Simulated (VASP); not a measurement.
# P in VASP: single point with PBE+D3(BJ)

Aim: the single point of P with PBE+D3(BJ).

All numbers are computed with VASP 6.6.1; they aren't measurements. Logs are shortened: lines on timing, memory, paths and dates and some standing lists are left out, and cuts for length are marked.

## (1) The cell of the first run

The cell holds a slab with vacuum, 16 atoms: a = 6.645 Å, b = 5.360 Å, c = 24.735 Å, α = 90.00°, β = 90.00°, γ = 108.06°.

## (2) Single point, PBE+D3(BJ)

INCAR

```
PREC = Accurate ; ENCUT = 520
EDIFF = 1E-6 ; ISMEAR = 0
SIGMA = 0.1 ; LREAL = Auto
LASPH = T ; NELM = 80
ALGO = Normal ; ISIF = 2
LWAVE = F ; LCHARG = T
LDIPOL = T ; IDIPOL = 3
DIPOL = 0.5 0.5 0.494 ; GGA = PE
IVDW = 12 ; LELF = T
LVHAR = T ; LVACPOTAV = T
NBANDS = 54
```

KPOINTS

```
Automatic mesh
0
Gamma
  5 6 1
```

POSCAR

```
P
1.0
    6.6450485799      0.0000000000      0.0000000000
   -1.6612621450      5.0957604002      0.0000000000
    0.0000000000      0.0000000000     24.7345062067
P
16
Direct
    0.4468098291      0.7872393163      0.3436494721
    0.9468098291      0.7872393163      0.3436494721
    0.1968098291      0.7872393163      0.4036552367
    0.6968098291      0.7872393163      0.4036552367
    0.3031901709      0.2127606837      0.4278812358
    0.8031901709      0.2127606837      0.4278812358
    0.0531901709      0.2127606837      0.4878870005
    0.5531901709      0.2127606837      0.4878870005
    0.4435563493      0.7738938459      0.4980880223
    0.9435563493      0.7738938459      0.4980880223
    0.1782050474      0.7123382433      0.5570477140
    0.6782050474      0.7123382433      0.5570477140
    0.2819290781      0.1260341761      0.5886024246
    0.7819290781      0.1260341761      0.5886024246
    0.0448537519      0.1777345119      0.6433852351
    0.5448537519      0.1777345119      0.6433852351
```

Potentials or basis: VASP PAW PBE potentials, release 64 (P).

Command:

```sh
> cat potpaw_PBE.64/P/POTCAR > POTCAR
> mpirun -np 1 vasp_std > vasp.out
```

OUTCAR:

```text
PREC = Accurate
   ENCUT = 520
   EDIFF = 1E-6
   ISMEAR = 0
   LREAL = Auto
   LASPH = T
   NELM = 80
   ISIF = 2
   GGA = PE
   IVDW = 12
 IVDW          = 12

 ion  position               nearest neighbor table
   1  0.447  0.787  0.344-   3 2.23   4 2.23
   2  0.947  0.787  0.344-   3 2.23   4 2.23
   3  0.197  0.787  0.404-   1 2.23   2 2.23   5 2.25  10 2.87   9 2.87
   4  0.697  0.787  0.404-   1 2.23   2 2.23   6 2.25   9 2.87  10 2.87
   5  0.303  0.213  0.428-   7 2.23   8 2.23   3 2.25
   6  0.803  0.213  0.428-   7 2.23   8 2.23   4 2.25
   7  0.053  0.213  0.488-   5 2.23   6 2.23  10 2.25
   8  0.553  0.213  0.488-   5 2.23   6 2.23   9 2.25
   9  0.444  0.774  0.498-  11 2.23  12 2.23   8 2.25   4 2.87   3 2.87
  10  0.944  0.774  0.498-  12 2.23  11 2.23   7 2.25   3 2.87   4 2.87
  11  0.178  0.712  0.557-   9 2.23  10 2.23  13 2.25
  12  0.678  0.712  0.557-  10 2.23   9 2.23  14 2.25
  13  0.282  0.126  0.589-  16 2.16  15 2.16  11 2.25
  14  0.782  0.126  0.589-  15 2.16  16 2.16  12 2.25
  15  0.045  0.178  0.643-  14 2.16  13 2.16
  16  0.545  0.178  0.643-  13 2.16  14 2.16

  Warning from LATTYP: Monoclinic adjustment (A1->A3, A2->A1, A3->A2)!
  LATTYP: Found a simple monoclinic cell.
 ALAT       =     5.3597169674
 B/A-ratio  =     4.6148903677
 C/A-ratio  =     1.2398133372
 COS(beta)  =    -0.3099533343

  Lattice vectors:

 A1 = (  -1.6612621450,   5.0957604002,   0.0000000000)
 A2 = (   0.0000000000,   0.0000000000,  24.7345062067)
 A3 = (   6.6450485799,   0.0000000000,   0.0000000000)

Analysis of symmetry for initial positions (statically):
=====================================================================
 Subroutine PRICEL returns following result:

  LATTYP: Found a base centered orthorhombic cell.
 ALAT       =     3.3225242900
 B/A-ratio  =     3.0674029476
 C/A-ratio  =     7.4444922138

  Lattice vectors:

 A1 = (   1.6612621450,  -5.0957604002,   0.0000000000)
 A2 = (   1.6612621449,   5.0957604002,   0.0000000000)
 A3 = (   0.0000000000,   0.0000000000,  24.7345062067)

   2 primitive cells build up your supercell.

 Routine SETGRP: Setting up the symmetry group for a
 simple monoclinic supercell.

 Subroutine GETGRP returns: Found  1 space group operations
 (whereof  1 operations were pure point group operations)
 out of a pool of  4 trial point group operations.

The static configuration has the point symmetry C_1 .

Analysis of symmetry for dynamics (positions and initial velocities):
=====================================================================
 Subroutine PRICEL returns following result:

  LATTYP: Found a base centered orthorhombic cell.
 ALAT       =     3.3225242900
 B/A-ratio  =     3.0674029476
 C/A-ratio  =     7.4444922138

  Lattice vectors:

 A1 = (   1.6612621450,  -5.0957604002,   0.0000000000)
 A2 = (   1.6612621449,   5.0957604002,   0.0000000000)
 A3 = (   0.0000000000,   0.0000000000,  24.7345062067)

   2 primitive cells build up your supercell.

 Routine SETGRP: Setting up the symmetry group for a
 simple monoclinic supercell.

 Subroutine GETGRP returns: Found  1 space group operations
 (whereof  1 operations were pure point group operations)
 out of a pool of  4 trial point group operations.

The dynamic configuration has the point symmetry C_1 .

 Subroutine INISYM returns: Found  1 space group operations
 (whereof  1 operations are pure point group operations),
 and found     2 'primitive' translations

----------------------------------------------------------------------------------------

                                     Primitive cell

  volume of cell :     418.7747

  direct lattice vectors                    reciprocal lattice vectors
     1.661262145 -5.095760400  0.000000000     0.300975979 -0.098120783  0.000000000
     1.661262145  5.095760400  0.000000000     0.300975979  0.098120783  0.000000000
     0.000000000  0.000000000 24.734506207     0.000000000  0.000000000  0.040429350

  length of vectors
     5.359716967  5.359716967 24.734506207     0.316566309  0.316566309  0.040429350

  position of ions in fractional coordinates (direct lattice)
     0.106380342  0.893619658  0.343649472
     0.606380342  0.393619658  0.403655237
     0.393619658  0.606380342  0.427881236
     0.893619658  0.106380342  0.487887001
     0.113218853  0.887112699  0.498088022
     0.644071851  0.356410095  0.557047714
     0.437823980  0.563858156  0.588602425
     0.911972992  0.089707504  0.643385235

  ion indices of the primitive-cell ions
   primitive index   ion index
                 1           1
                 2           3
                 3           5
                 4           8
                 5           9
                 6          12
                 7          13
                 8          16

----------------------------------------------------------------------------------------

 KPOINTS: Automatic mesh

Automatic generation of k-mesh.
 Grid dimensions read from file:
 generate k-points for:    5    6    1

 Generating k-lattice:

  Cartesian coordinates                     Fractional coordinates (reciprocal lattice)
     0.030097598  0.009812078  0.000000000     0.200000000  0.000000000  0.000000000
     0.000000000  0.032706928  0.000000000     0.000000000  0.166666667  0.000000000
     0.000000000  0.000000000  0.040429350     0.000000000  0.000000000  1.000000000

  Length of vectors
     0.031656631  0.032706928  0.040429350

  Shift w.r.t. Gamma in fractional coordinates (k-lattice)
     0.000000000  0.000000000  0.000000000

 Subroutine IBZKPT returns following result:
 ===========================================

 Found     16 irreducible k-points:

 Following reciprocal coordinates:
            Coordinates               Weight
  0.000000  0.000000  0.000000      1.000000
  0.200000 -0.000000  0.000000      2.000000
  0.400000 -0.000000  0.000000      2.000000
  0.000000  0.166667  0.000000      2.000000
  0.200000  0.166667  0.000000      2.000000
  0.400000  0.166667  0.000000      2.000000
[... 8 lines left out ...]
  0.200000  0.500000  0.000000      2.000000
  0.400000  0.500000  0.000000      2.000000
   k-points           NKPTS =     16   k-points in BZ     NKDIM =     16   number of bands    NBANDS=     54
   number of dos      NEDOS =    301   number of ions     NIONS =     16
   total plane-waves  NPLWV = 384000
   dimension x,y,z NGX =    50 NGY =   40 NGZ =  192
   dimension x,y,z NGXF=   100 NGYF=   80 NGZF=  384
   ions per type =              16
   NGX,Y,Z   is equivalent  to a cutoff of  12.51, 12.41, 12.90 a.u.
   NGXF,Y,Z  is equivalent  to a cutoff of  25.02, 24.81, 25.81 a.u.
 SYSTEM =  unknown system
   PREC   = accura    normal or accurate (medium, high low for compatibility)
   ISTART =      0    job   : 0-new  1-cont  2-samecut
   ICHARG =      2    charge: 1-file 2-atom 10-const
   ISPIN  =      1    spin polarized calculation?
   LNONCOLLINEAR =      F non collinear calculations
   LSORBIT =      F    spin-orbit coupling
   LASPH  =      T    aspherical Exc in radial PAW
   ENCUT  =  520.0 eV  38.22 Ry    6.18 a.u.  12.36  9.97 45.99*2*pi/ulx,y,z
   NELM   =     80;   NELMIN=  2; NELMDL= -5     # of ELM steps
   EDIFF  = 0.1E-05   stopping-criterion for ELM
   LREAL  =      T    real-space projection
   EDIFFG = 0.1E-04   stopping-criterion for IOM
   NSW    =      0    number of steps for IOM
   IBRION =     -1    ionic relax: 0-MD 1-quasi-New 2-CG
   NFREE  =      0    steps in history (QN), initial steepest desc. (CG)
   ISIF   =      2    stress and relaxation
   ISYM   =      2    0-nonsym 1-usesym 2-fastsym
   POTIM  = 0.5000    time-step for ionic-motion
   TEBEG  =    0.0;   TEEND  =   0.0 temperature during run
   PSTRESS=    0.0 pullay stress
   NELECT =      80.0000    total number of electrons
   NUPDOWN=      -1.0000    fix difference up-down
   EMIN   =  10.00;   EMAX   =-10.00  energy-range for DOS
   EFERMI =   0.00;   METHOD = LEGACY
   ISMEAR =     0;   SIGMA  =   0.10  broadening in eV -4-tet -1-fermi 0-gaus
   EFERMI_NEDOS =   21; number of points for ismear=-14 and -15
   IALGO  =     38    algorithm
   IMIX   =      4    mixing-type and parameters
     AMIX     =   0.40;   BMIX     =  1.00
     AMIX_MAG =   1.60;   BMIX_MAG =  1.00
  volume/ion in A,a.u.               =      52.35       353.25
  Fermi-wavevector in a.u.,A,eV,Ry     =   0.748344  1.414165  7.619520  0.560019
  Thomas-Fermi vector in A             =   1.844610
   LORBIT       =      0    0 simple, 1 ext, 2 COOP (PROOUT), +10 PAW based schemes
   GGA     = PE    functional components
   LHFCALC =     F    Hartree Fock is set to
   AEXX    =    0.0000 exact exchange contribution
   IVDW    =    12    specifies the selected vdW correction
   LEPSILON=     F    determine dielectric tensor
   LRPA    =     F    only Hartree local field effects (RPA)
 non-spin polarized calculation
 Gauss-broadening in eV      SIGMA  =   0.10
  energy-cutoff  :      520.00
  volume of cell :      837.55
 maximum number of plane-waves:     22599
 NGX is ok and might be reduce to    50

 dipolmoment           0.000000      0.000000      0.018375 electrons x Angstroem

 number of electron      80.0000001 magnetization

 dipolmoment           0.000000      0.000000     -0.016285 electrons x Angstroem

 Free energy of the ion-electron system (eV)
  ---------------------------------------------------
  ext. energy  EPLUGINS =         0.00000000
  ---------------------------------------------------
  free energy    TOTEN  =       -82.47949994 eV

  energy without entropy =      -82.43839624  energy(sigma->0) =      -82.45894809

 E-fermi :  -1.1027     XC(G=0):  -4.1542

 val. band max:       -1.1073880946   @ k =   0.4000   0.5000   0.0000
 cond. band min:      -1.1002188876   @ k =  -0.4000   0.1667   0.0000
 fundamental gap:      0.0071692070
 Fermi energy:        -1.1027331487

 k-point     1 :       0.0000    0.0000    0.0000
  band No.  band energies     occupation
      1     -16.6856      2.00000
      2     -15.3330      2.00000
      3     -14.1704      2.00000
      4     -13.7674      2.00000
      5     -13.6542      2.00000
      6     -13.5288      2.00000
[... 44 lines left out ...]
     51       1.5568      0.00000
     52       1.5986      0.00000
[... 823 lines left out ...]
     51       2.1329      0.00000
     52       2.1639      0.00000
 [bands above 52 left out]

------------------------ aborting loop because EDIFF is reached ----------------------------------------

 Edisp (eV)   -4.83875

 E8    (eV) :    -1.8980

  FORCE on cell =-STRESS in cart. coord.  units (eV):
  Direction    XX          YY          ZZ          XY          YZ          ZX
  --------------------------------------------------------------------------------------
  -------------------------------------------------------------------------------------
  Total      -7.11105     1.87968    -3.19801    -0.05812    -1.44836     0.00025
  in kB     -13.60297     3.59571    -6.11758    -0.11118    -2.77061     0.00048
  external pressure =       -5.37 kB  Pullay stress =        0.00 kB

 VOLUME and BASIS-vectors are now :
 -----------------------------------------------------------------------------
  energy-cutoff  :      520.00
  volume of cell :      837.55
      direct lattice vectors                 reciprocal lattice vectors
     6.645048580  0.000000000  0.000000000     0.150487989  0.049060391  0.000000000
    -1.661262145  5.095760400  0.000000000     0.000000000  0.196241566  0.000000000
     0.000000000  0.000000000 24.734506207     0.000000000  0.000000000  0.040429350

 POSITION                                       TOTAL-FORCE (eV/Angst)
 -----------------------------------------------------------------------------------
      1.66126      4.01158      8.50000         0.001297     -0.153595      1.184084
      4.98379      4.01158      8.50000         0.001297     -0.153595      1.184084
      0.00000      4.01158      9.98421         0.003224      0.420711     -1.197309
      3.32252      4.01158      9.98421         0.003224      0.420711     -1.197309
      1.66126      1.08418     10.58343        -0.000831      0.257502     -0.242998
      4.98379      1.08418     10.58343        -0.000831      0.257502     -0.242998
[... 8 lines left out ...]
      0.00279      0.90569     15.91382        -0.001816     -0.009543     -0.077941
      3.32532      0.90569     15.91382        -0.001816     -0.009543     -0.077941
 -----------------------------------------------------------------------------------
    total drift:                                0.012618     -0.006955     -0.007104

  FREE ENERGIE OF THE ION-ELECTRON SYSTEM (eV)
  ---------------------------------------------------
  free  energy   TOTEN  =       -87.3182515211 eV

  energy  without entropy=      -87.2771478206  energy(sigma->0) =      -87.29769967

 vacuum level on the upper side and lower side of the slab         4.042         4.128
```

Run time: 31 min. Hardware: 1 thread of Intel Xeon Platinum 8488C (Sapphire Rapids), shared host; peak memory 0.95 GiB.

Results:

```
Free energy                : -87.3183 eV
Largest force              : 1.269 eV/Å
Band gap on the k mesh     : zero (bands 40 and 41 overlap by 0.26 eV)
Dispersion energy per atom : -0.302 eV
```

Forces on the atoms (eV/Å):
```
P    0.001 -0.154  1.184
P    0.001 -0.154  1.184
P    0.003  0.421 -1.197
P    0.003  0.421 -1.197
P   -0.001  0.258 -0.243
P   -0.001  0.258 -0.243
P    0.000 -0.548  0.250
P    0.000 -0.548  0.250
P    0.000  0.015  0.064
P    0.000  0.015  0.064
P   -0.001  0.060 -0.044
P   -0.001  0.060 -0.044
P   -0.001 -0.042  0.064
P   -0.001 -0.042  0.064
P   -0.002 -0.010 -0.078
P   -0.002 -0.010 -0.078
```

Levels at points of the mesh, in eV from the Fermi level:
```
           k point  band 38  band 39  band 40  band 41  band 42  band 43
(0.00, 0.00, 0.00)    -0.92    -0.46    -0.15     0.28     1.03     1.29
(0.00, 0.50, 0.00)    -0.55    -0.46    -0.29    -0.15     0.49     1.09
```
